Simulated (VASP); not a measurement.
# Te2P (Pnnm) in VASP: single point with PBE

Aim: the single point of Te2P with PBE.

Program: VASP 6.6.1. These are calculated values, not measurements. Logs are shortened: lines on timing, memory, paths and dates and some standing lists are left out, and cuts for length are marked.

**1. The cell of the first run**

Symmetry: Pnnm, No. 58, orthorhombic system. Conventional cell: a = 6.388 Å, b = 6.419 Å, c = 4.018 Å, α = 90.00°, β = 90.00°, γ = 90.00°. Within 4.3 Å of Te (site symmetry m) lie 4 P at 2.79 to 4.22 Å and 12 Te at 3.23 to 4.13 Å. Within 3.7 Å of P (site symmetry 2/m) lie 6 Te at 2.79 to 2.82 Å.

**2. Single point, PBE**

Contents of INCAR:

```
ALGO = Normal
EDIFF = 1E-6
ENCUT = 500
GGA = PE
GGA_COMPAT = F
ISIF = 2
ISMEAR = 0
LASPH = T
LCHARG = F
LREAL = F
LWAVE = F
NBANDS = 26
NELM = 120
PREC = Accurate
SIGMA = 0.1
```

Contents of KPOINTS:

```
k-points
0
Gamma
  4 4 4
```

Contents of POSCAR:

```
Te2P
1.0
    6.3875228382      0.0000000000      0.0000000000
    0.0000000000      6.4192346214      0.0000000000
    0.0000000000      0.0000000000      4.0182265884
Te P
4 2
Direct
    0.2221405694      0.3801297661      0.0000000000
    0.7778594306      0.6198702339      0.0000000000
    0.7221405694      0.1198702339      0.5000000000
    0.2778594306      0.8801297661      0.5000000000
    0.0000000000      0.0000000000      0.0000000000
    0.5000000000      0.5000000000      0.5000000000
```

Potentials or basis: VASP PAW PBE potentials, release 64 (Te, P).

Launch:

```
cat potpaw_PBE.64/Te/POTCAR potpaw_PBE.64/P/POTCAR > POTCAR
mpirun -np 1 vasp_std > vasp.out
```

OUTCAR:

```text
EDIFF = 1E-6
   ENCUT = 500
   GGA = PE
   ISIF = 2
   ISMEAR = 0
   LASPH = T
   LREAL = F
   NELM = 120
   PREC = Accurate

 ion  position               nearest neighbor table
   1  0.222  0.380  0.000-   6 2.79   6 2.79   5 2.82   2 3.23
   2  0.778  0.620  0.000-   6 2.79   6 2.79   5 2.82   1 3.23
   3  0.722  0.120  0.500-   5 2.79   5 2.79   6 2.82   4 3.23
   4  0.278  0.880  0.500-   5 2.79   5 2.79   6 2.82   3 3.23
   5  0.000  0.000  0.000-   3 2.79   4 2.79   3 2.79   4 2.79   1 2.82   2 2.82
   6  0.500  0.500  0.500-   1 2.79   2 2.79   1 2.79   2 2.79   3 2.82   4 2.82

  LATTYP: Found a simple orthorhombic cell.
 ALAT       =     4.0182265884
 B/A-ratio  =     1.5896372934
 C/A-ratio  =     1.5975292782

  Lattice vectors:

 A1 = (   0.0000000000,   0.0000000000,   4.0182265884)
 A2 = (   6.3875228382,   0.0000000000,   0.0000000000)
 A3 = (   0.0000000000,   6.4192346214,   0.0000000000)

Analysis of symmetry for initial positions (statically):
=====================================================================
 Subroutine PRICEL returns:
 Original cell was already a primitive cell.

 Routine SETGRP: Setting up the symmetry group for a
 simple orthorhombic supercell.

 Subroutine GETGRP returns: Found  8 space group operations
 (whereof  4 operations were pure point group operations)
 out of a pool of  8 trial point group operations.

The static configuration has the point symmetry C_2h.
 The point group associated with its full space group is D_2h.

Analysis of symmetry for dynamics (positions and initial velocities):
=====================================================================
 Subroutine PRICEL returns:
 Original cell was already a primitive cell.

 Routine SETGRP: Setting up the symmetry group for a
 simple orthorhombic supercell.

 Subroutine GETGRP returns: Found  8 space group operations
 (whereof  4 operations were pure point group operations)
 out of a pool of  8 trial point group operations.

The dynamic configuration has the point symmetry C_2h.
 The point group associated with its full space group is D_2h.

 Subroutine INISYM returns: Found  8 space group operations
 (whereof  4 operations are pure point group operations),
 and found     1 'primitive' translations

----------------------------------------------------------------------------------------

                                     Primitive cell

  volume of cell :     164.7594

  direct lattice vectors                    reciprocal lattice vectors
     6.387522838  0.000000000  0.000000000     0.156555213  0.000000000  0.000000000
     0.000000000  6.419234621  0.000000000     0.000000000  0.155781812  0.000000000
     0.000000000  0.000000000  4.018226588     0.000000000  0.000000000  0.248866005

  length of vectors
     6.387522838  6.419234621  4.018226588     0.156555213  0.155781812  0.248866005

  position of ions in fractional coordinates (direct lattice)
     0.222140569  0.380129766  0.000000000
     0.777859431  0.619870234  0.000000000
     0.722140569  0.119870234  0.500000000
     0.277859431  0.880129766  0.500000000
     0.000000000  0.000000000  0.000000000
     0.500000000  0.500000000  0.500000000

  ion indices of the primitive-cell ions
   primitive index   ion index
                 1           1
                 2           2
                 3           3
                 4           4
                 5           5
                 6           6

----------------------------------------------------------------------------------------

 KPOINTS: k-points

Automatic generation of k-mesh.
 Grid dimensions read from file:
 generate k-points for:    4    4    4

 Generating k-lattice:

  Cartesian coordinates                     Fractional coordinates (reciprocal lattice)
     0.039138803  0.000000000  0.000000000     0.250000000  0.000000000  0.000000000
     0.000000000  0.038945453  0.000000000     0.000000000  0.250000000  0.000000000
     0.000000000  0.000000000  0.062216501     0.000000000  0.000000000  0.250000000

  Length of vectors
     0.039138803  0.038945453  0.062216501

  Shift w.r.t. Gamma in fractional coordinates (k-lattice)
     0.000000000  0.000000000  0.000000000

 Subroutine IBZKPT returns following result:
 ===========================================

 Found     27 irreducible k-points:

 Following reciprocal coordinates:
            Coordinates               Weight
  0.000000  0.000000  0.000000      1.000000
  0.250000  0.000000  0.000000      2.000000
  0.500000  0.000000  0.000000      1.000000
  0.000000  0.250000  0.000000      2.000000
  0.250000  0.250000  0.000000      4.000000
  0.500000  0.250000  0.000000      2.000000
[... 16 lines left out ...]
  0.250000  0.250000  0.500000      4.000000
  0.500000  0.250000  0.500000      2.000000
 [... further k-points ...]
   k-points           NKPTS =     27   k-points in BZ     NKDIM =     27   number of bands    NBANDS=     26
   number of dos      NEDOS =    301   number of ions     NIONS =      6
   total plane-waves  NPLWV =  69120
   dimension x,y,z NGX =    48 NGY =   48 NGZ =   30
   dimension x,y,z NGXF=    96 NGYF=   96 NGZF=   60
   ions per type =               4   2
   NGX,Y,Z   is equivalent  to a cutoff of  12.49, 12.43, 12.41 a.u.
   NGXF,Y,Z  is equivalent  to a cutoff of  24.99, 24.86, 24.82 a.u.
 SYSTEM =  unknown system
   PREC   = accura    normal or accurate (medium, high low for compatibility)
   ISTART =      0    job   : 0-new  1-cont  2-samecut
   ICHARG =      2    charge: 1-file 2-atom 10-const
   ISPIN  =      1    spin polarized calculation?
   LNONCOLLINEAR =      F non collinear calculations
   LSORBIT =      F    spin-orbit coupling
   LASPH  =      T    aspherical Exc in radial PAW
   ENCUT  =  500.0 eV  36.75 Ry    6.06 a.u.  11.65 11.70  7.33*2*pi/ulx,y,z
   NELM   =    120;   NELMIN=  2; NELMDL= -5     # of ELM steps
   EDIFF  = 0.1E-05   stopping-criterion for ELM
   LREAL  =      F    real-space projection
   EDIFFG = 0.1E-04   stopping-criterion for IOM
   NSW    =      0    number of steps for IOM
   IBRION =     -1    ionic relax: 0-MD 1-quasi-New 2-CG
   NFREE  =      0    steps in history (QN), initial steepest desc. (CG)
   ISIF   =      2    stress and relaxation
   ISYM   =      2    0-nonsym 1-usesym 2-fastsym
   POTIM  = 0.5000    time-step for ionic-motion
   TEBEG  =    0.0;   TEEND  =   0.0 temperature during run
   PSTRESS=    0.0 pullay stress
   NELECT =      34.0000    total number of electrons
   NUPDOWN=      -1.0000    fix difference up-down
   EMIN   =  10.00;   EMAX   =-10.00  energy-range for DOS
   EFERMI =   0.00;   METHOD = LEGACY
   ISMEAR =     0;   SIGMA  =   0.10  broadening in eV -4-tet -1-fermi 0-gaus
   EFERMI_NEDOS =   21; number of points for ismear=-14 and -15
   IALGO  =     38    algorithm
   IMIX   =      4    mixing-type and parameters
     AMIX     =   0.40;   BMIX     =  1.00
     AMIX_MAG =   1.60;   BMIX_MAG =  1.00
  volume/ion in A,a.u.               =      27.46       185.31
  Fermi-wavevector in a.u.,A,eV,Ry     =   0.967426  1.828170 12.733870  0.935913
  Thomas-Fermi vector in A             =   2.097311
   LORBIT       =      0    0 simple, 1 ext, 2 COOP (PROOUT), +10 PAW based schemes
   GGA     = PE    functional components
   LHFCALC =     F    Hartree Fock is set to
   AEXX    =    0.0000 exact exchange contribution
   IVDW    =     0    specifies the selected vdW correction
   LEPSILON=     F    determine dielectric tensor
   LRPA    =     F    only Hartree local field effects (RPA)
 non-spin polarized calculation
 Gauss-broadening in eV      SIGMA  =   0.10
  energy-cutoff  :      500.00
  volume of cell :      164.76
 maximum number of plane-waves:      4207
 NGX is ok and might be reduce to    48
   NGX = 23   NGY = 23   NGZ = 15

 number of electron      33.9999995 magnetization

 Free energy of the ion-electron system (eV)
  ---------------------------------------------------
  ext. energy  EPLUGINS =         0.00000000
  ---------------------------------------------------
  free energy    TOTEN  =       -21.44122250 eV

  energy without entropy =      -21.41834503  energy(sigma->0) =      -21.42978376

 E-fermi :   6.5759     XC(G=0):  -9.5734

 val. band max:        6.5649168155   @ k =   0.2500   0.5000   0.2500
 cond. band min:       6.6712396431   @ k =   0.5000   0.2500   0.2500
 fundamental gap:      0.1063228277
 Fermi energy:         6.5758803015

 k-point     1 :       0.0000    0.0000    0.0000
  band No.  band energies     occupation
      1      -7.4250      2.00000
      2      -5.4472      2.00000
      3      -4.8206      2.00000
      4      -4.2258      2.00000
      5      -3.5791      2.00000
      6      -1.2315      2.00000
[... 18 lines left out ...]
     25      11.2586      0.00000
     26      11.4866      0.00000

 k-point     2 :       0.2500    0.0000    0.0000
  band No.  band energies     occupation
      1      -7.2388      2.00000
      2      -5.9200      2.00000
      3      -4.8409      2.00000
      4      -4.3196      2.00000
      5      -2.9393      2.00000
      6      -1.6281      2.00000
[... 18 lines left out ...]
     25      11.3202      0.00000
     26      11.7361      0.00000

 k-point     3 :       0.5000    0.0000    0.0000
  band No.  band energies     occupation
      1      -6.7009      2.00000
      2      -6.7009      2.00000
      3      -4.5849      2.00000
      4      -4.5849      2.00000
      5      -2.1827      2.00000
      6      -2.1827      2.00000
[... 18 lines left out ...]
     25      11.6491      0.00000
     26      11.6491      0.00000

 k-point     4 :       0.0000    0.2500    0.0000
  band No.  band energies     occupation
      1      -7.2461      2.00000
      2      -5.9805      2.00000
      3      -4.6979      2.00000
      4      -4.1166      2.00000
      5      -3.3161      2.00000
      6      -1.7110      2.00000
[... 18 lines left out ...]
     25      11.7210      0.00000
     26      11.9012      0.00000

 k-point     5 :       0.2500    0.2500    0.0000
  band No.  band energies     occupation
      1      -7.0685      2.00000
      2      -6.0564      2.00000
      3      -5.1008      2.00000
      4      -4.4280      2.00000
      5      -2.6107      2.00000
      6      -1.6183      2.00000
[... 18 lines left out ...]
     25      11.6352      0.00000
     26      11.9796      0.00000

 k-point     6 :       0.5000    0.2500    0.0000
  band No.  band energies     occupation
      1      -6.5764      2.00000
      2      -6.5764      2.00000
      3      -4.9605      2.00000
      4      -4.9605      2.00000
      5      -1.8007      2.00000
      6      -1.8007      2.00000
[... 427 lines left out ...]
 k-point    21 :       0.5000    0.0000    0.5000
  band No.  band energies     occupation
      1      -5.4037      2.00000
      2      -5.4037      2.00000
      3      -4.5551      2.00000
      4      -4.5551      2.00000
      5      -3.2551      2.00000
      6      -3.2551      2.00000
[... 18 lines left out ...]
     25      11.5450      0.00000
     26      11.5450      0.00000

 k-point    22 :       0.0000    0.2500    0.5000
  band No.  band energies     occupation
      1      -5.5143      2.00000
      2      -5.5143      2.00000
      3      -4.4351      2.00000
      4      -4.4351      2.00000
      5      -3.1933      2.00000
      6      -3.1933      2.00000
[... 18 lines left out ...]
     25      11.4945      0.00000
     26      11.4945      0.00000

 k-point    23 :       0.2500    0.2500    0.5000
  band No.  band energies     occupation
      1      -5.4618      2.00000
      2      -5.3570      2.00000
      3      -4.6688      2.00000
      4      -4.2941      2.00000
      5      -3.5639      2.00000
      6      -3.1546      2.00000
[... 18 lines left out ...]
     25      11.6797      0.00000
     26      12.2711      0.00000

 k-point    24 :       0.5000    0.2500    0.5000
  band No.  band energies     occupation
      1      -5.2834      2.00000
      2      -5.2834      2.00000
      3      -4.6099      2.00000
      4      -4.6099      2.00000
      5      -3.4575      2.00000
      6      -3.4575      2.00000
[... 18 lines left out ...]
     25      12.1326      0.00000
     26      12.1326      0.00000

 [... further k-points ...]

------------------------ aborting loop because EDIFF is reached ----------------------------------------

  FORCE on cell =-STRESS in cart. coord.  units (eV):
  Direction    XX          YY          ZZ          XY          YZ          ZX
  --------------------------------------------------------------------------------------
  -------------------------------------------------------------------------------------
  Total        0.0534004      0.0743644      0.1708667      0.0000000      0.0000000      0.0000000
  in kB        0.5192839      0.7231448      1.6615674      0.0000000      0.0000000      0.0000000
  external PRESSURE =       0.9679987 kB  Pullay stress =       0.0000000 kB

 VOLUME and BASIS-vectors are now :
 -----------------------------------------------------------------------------
  energy-cutoff  :      500.00
  volume of cell :      164.76
      direct lattice vectors                 reciprocal lattice vectors
     6.387522838  0.000000000  0.000000000     0.156555213  0.000000000  0.000000000
     0.000000000  6.419234621  0.000000000     0.000000000  0.155781812  0.000000000
     0.000000000  0.000000000  4.018226588     0.000000000  0.000000000  0.248866005

 POSITION                                       TOTAL-FORCE (eV/Angst)
 -----------------------------------------------------------------------------------
      1.41893      2.44014      0.00000         0.031209      0.021298      0.000000
      4.96859      3.97909      0.00000        -0.031209     -0.021298     -0.000000
      4.61269      0.76948      2.00911         0.031209     -0.021298      0.000000
      1.77483      5.64976      2.00911        -0.031209      0.021298     -0.000000
      0.00000      0.00000      0.00000         0.000000      0.000000      0.000000
      3.19376      3.20962      2.00911         0.000000      0.000000      0.000000
 -----------------------------------------------------------------------------------
    total drift:                               -0.000000      0.000000     -0.000000

  FREE ENERGIE OF THE ION-ELECTRON SYSTEM (eV)
  ---------------------------------------------------
  free  energy   TOTEN  =       -21.4412224989 eV

  energy  without entropy=      -21.4183450303  energy(sigma->0) =      -21.42978376
```

Run time: 1.8 min. Hardware: 1 thread of Intel Xeon (Emerald Rapids), shared host; peak memory 0.29 GiB.

What came out:

```yaml
Free_energy: -21.4412 eV
Pressure: 0.1 GPa
Largest_force: 0.038 eV/Å
Band_gap_on_the_k_mesh: zero (bands 17 and 18 overlap by 1.51 eV)
```

Forces on the atoms (eV/Å):
```
Te   0.031  0.021  0.000
Te  -0.031 -0.021  0.000
Te   0.031 -0.021  0.000
Te  -0.031  0.021  0.000
P    0.000  0.000  0.000
P    0.000  0.000  0.000
```

Stress tensor (GPa, compression positive):
```
0.05 0.00 0.00
0.00 0.07 0.00
0.00 0.00 0.17
```

Levels at points of the mesh, in eV from the Fermi level:
| k point | band 15 | band 16 | band 17 | band 18 | band 19 | band 20 |
| --- | --- | --- | --- | --- | --- | --- |
| (0.00, 0.00, 0.00) | -0.90 | -0.34 | -0.20 | -0.11 | 1.13 | 1.30 |
| (0.50, 0.00, 0.00) | -0.87 | -0.87 | 0.65 | 0.65 | 1.48 | 1.48 |
| (0.00, 0.50, 0.00) | -0.53 | -0.53 | -0.22 | -0.22 | 1.30 | 1.30 |
| (0.50, 0.50, 0.00) | -1.29 | -1.29 | -0.30 | -0.30 | 0.68 | 0.68 |
| (0.00, 0.00, 0.50) | -1.74 | -1.74 | -0.73 | -0.73 | 2.27 | 2.27 |
| (0.50, 0.00, 0.50) | -1.47 | -1.47 | 0.14 | 0.14 | 1.08 | 1.08 |
| (0.00, 0.50, 0.50) | -1.21 | -1.21 | 0.43 | 0.43 | 0.80 | 0.80 |
| (0.50, 0.50, 0.50) | -1.13 | -1.13 | -0.25 | -0.25 | 0.82 | 0.82 |

Caveat: the k points lie up to 0.39 Å⁻¹ apart, too coarse for converged energies and pressures of a metal; spin-orbit coupling is left out, which moves the levels of the heavy elements.

The gap in the log of VASP goes by the Fermi energy; the results here count the filled bands.